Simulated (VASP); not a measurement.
Write the native input for VASP 6.6.1 that does the following.

* Task: single point
* Functional: PBEsol
* Potentials or basis: VASP PAW PBE potentials, release 64 (Ag, Pd)
* Cutoff: 400 eV
* k mesh: 6 × 6 × 6
* Occupations: fermi-dirac, width 0.0816 eV
* Spin: no spin polarisation
* Dipole correction: no
* Further INCAR settings: ALGO = Normal; EDIFF = 1e-06; NBANDS = 50

The structure of AgPd7 lies in POSCAR:

```
AgPd7
1.0
    0.0000000000      3.9469666398      3.9469666398
    3.9469666398      0.0000000000      3.9469666398
    3.9469666398      3.9469666398      0.0000000000
Ag Pd
1 7
Direct
    0.0000000000      0.0000000000      0.0000000000
    0.0000000000      0.0000000000      0.5000000000
    0.0000000000      0.5000000000      0.0000000000
    0.0000000000      0.5000000000      0.5000000000
    0.5000000000      0.0000000000      0.0000000000
    0.5000000000      0.0000000000      0.5000000000
    0.5000000000      0.5000000000      0.0000000000
    0.5000000000      0.5000000000      0.5000000000
```

The cell was generated, and may not be a known phase.

One way to write it, as run:

INCAR

```
SYSTEM = AgPd7
ALGO     = Normal         ! electronic algorithm
EDIFF    = 1E-6           ! SCF threshold, eV
ENCUT    = 400            ! plane-wave cutoff, eV
GGA      = PS             ! functional
GGA_COMPAT= .FALSE.      
ISIF     = 2              ! what is computed and relaxed
ISMEAR   = -1             ! smearing method
LASPH    = .TRUE.         ! aspherical terms in the spheres
LCHARG   = .FALSE.        ! write CHGCAR
LREAL    = .FALSE.        ! projectors in reciprocal space
LWAVE    = .FALSE.        ! write WAVECAR
NBANDS   = 50             ! bands
NELM     = 120            ! most SCF steps
PREC     = Accurate       ! precision mode
SIGMA    = 0.0816         ! smearing width, eV
```

KPOINTS

```
k-points
0
G
  6 6 6
  0 0 0
```

Potentials or basis: VASP PAW PBE potentials, release 64 (Ag, Pd).

Command:

```console
$ cat potpaw_PBE.64/Ag/POTCAR potpaw_PBE.64/Pd/POTCAR > POTCAR
$ mpirun -np 1 vasp_std > vasp.out
```

Results of the run:

* Pressure: -7.5 GPa
* Band gap on the k mesh: zero (an odd number of electrons rules out a gap without spin polarisation)

Caveat: the cell stands under tension; the PAW data sets were made with another functional, which shifts forces and pressure a little.

Wall time 74 s on 1 thread of Intel Xeon 8481C (shared host), peak memory 0.22 GiB.
